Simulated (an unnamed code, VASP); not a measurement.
## Two plane-wave programs on NiCl

INCAR

```
SYSTEM = NiCl
PREC     = Accurate       ! precision mode
ENCUT    = 600            ! plane-wave cutoff, eV
EDIFF    = 1E-6           ! SCF threshold, eV
ISMEAR   = -1             ! smearing method
SIGMA    = 0.1            ! smearing width, eV
LREAL    = .False.        ! projectors in reciprocal space
LASPH    = .True.         ! aspherical terms in the spheres
NELM     = 120            ! most SCF steps
ALGO     = Normal         ! electronic algorithm
ISIF     = 2              ! what is computed and relaxed
LWAVE    = .False.        ! write WAVECAR
LCHARG   = .False.        ! write CHGCAR
GGA      = PE             ! functional
NBANDS   = 16             ! bands
GGA_COMPAT= .False.
```

File KPOINTS:

```
regular mesh
0
Gamma
  11 11 11
  0 0 0
```

The input POSCAR:

```
NiCl
1.0
    0.0000000000      2.6479610000      2.6479610000
    2.6479610000      0.0000000000      2.6479610000
    2.6479610000      2.6479610000      0.0000000000
Cl Ni
1 1
Direct
    0.5000000000      0.5000000000      0.5000000000
    0.0000000000      0.0000000000      0.0000000000
```

Input for the unnamed code:

```yaml
crystal:
  lattice:
    - [0.0, 2.647961, 2.647961]
    - [2.647961, 0.0, 2.647961]
    - [2.647961, 2.647961, 0.0]
  atoms:
    - { symbol: Cl, position: [0.5, 0.5, 0.5] }
    - { symbol: Ni, position: [0.0, 0.0, 0.0] }
  symmetry: { tolerance: 0.0003 }
kpoints:
  mp_grid: { grid: [11, 11, 11], shift: [0, 0, 0] }
  band_path:
    path:
      - [0.0, 0.0, 0.0]
      - [0.5, 0.0, 0.5]
      - [0.625, 0.25, 0.625]
      - [0.375, 0.375, 0.75]
      - [0.0, 0.0, 0.0]
      - [0.5, 0.5, 0.5]
      - [0.5, 0.25, 0.75]
      - [0.5, 0.0, 0.5]
    npoints: 8
magnetization:
  spin_polarized: false
scf:
  occupations: { method: fermi_dirac }
  lower_state_search: "off"
  max_iter: 200
hamiltonian:
  pseudopotentials: { kind: paw }
  xc: pbe
basis:
  ecutwfc: 420
  fft_grid_basis: typed
output:
  forces: true
  stress: true
  eigenvalues: true
  bader: true
  populations: true
  elf: true
  write_potential: true
  volumetric_format: npy
  dos:
    e_range: [-12, 8]
    de: 0.05
    projected: { site_lists: { Cl: [Cl], Ni: [Ni] } }
checkpoint:
  read: saved_state
```

Alike in both runs: task single point; functional PBE; k mesh 11 × 11 × 11; no spin polarisation.

```csv
,VASP,unnamed code
version,VASP 6.6.1,unnamed code
potentials or method,"VASP PAW PBE potentials, release 64 (Cl, Ni)",PAW plane waves
plane-wave cutoff (eV),600,420
occupations,"fermi-dirac, width 0.1 eV",fermi-dirac
valence electrons in the cell,17,25
```

|  | VASP | unnamed code | unnamed code less VASP |
| --- | --- | --- | --- |
| pressure (GPa) | -9.2 | -9.2 | +0.01 |

VASP's potentials hold 17 valence electrons a cell and the unnamed code's 25, so a difference there can come from the potentials and not from the codes.
